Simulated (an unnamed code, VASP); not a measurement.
Two plane-wave programs on GaN

```
CELL_PARAMETERS angstrom
0.00000 2.24912 2.24912
2.24912 0.00000 2.24912
2.24912 2.24912 0.00000
ATOMIC_POSITIONS crystal
Ga 0.00000 0.00000 0.00000
N 0.75000 0.75000 0.75000
```

Alike in both runs: task single point; functional PBEsol; k mesh 6 × 6 × 6; occupations gaussian, width 0.02 eV; no spin polarisation.

|  | VASP | unnamed code |
| --- | --- | --- |
| version | VASP 6.6.1 | unnamed code |
| potentials or method | VASP PAW PBE potentials, release 64 (Ga_d, N) | scalar-relativistic, plane waves, PAW |
| plane-wave cutoff (eV) | 600 | 420 |
| valence electrons in the cell | 18 | 18 |

```tsv
	VASP	unnamed code	unnamed code less VASP
gap on the k mesh at the Fermi level (eV)	1.72	1.70	-0.019
least direct gap on the mesh (eV)	1.72	1.70	-0.019
pressure (GPa)	-0.4	-0.1	+0.38
```

VASP's potentials were made for PBE, not for PBEsol.

How long it took:

|  | VASP | unnamed code |
| --- | --- | --- |
| wall time | not given | 1.2 s |
| run on | 1 core | 2 threads |
| processor | virtual AMD Turin | Intel Xeon at 2.7 GHz |
| launch command | `mpirun -np 1 vasp_std > vasp.out` | `dft run input.yaml --threads 2 --pin off --max-ram 5120MiB --backend cpu --events-out ev --progress --plain --runs-dir out` |

Each run was timed once on a shared host, so it is rough. A time includes anything else that the run computed. The unnamed code was a development build.
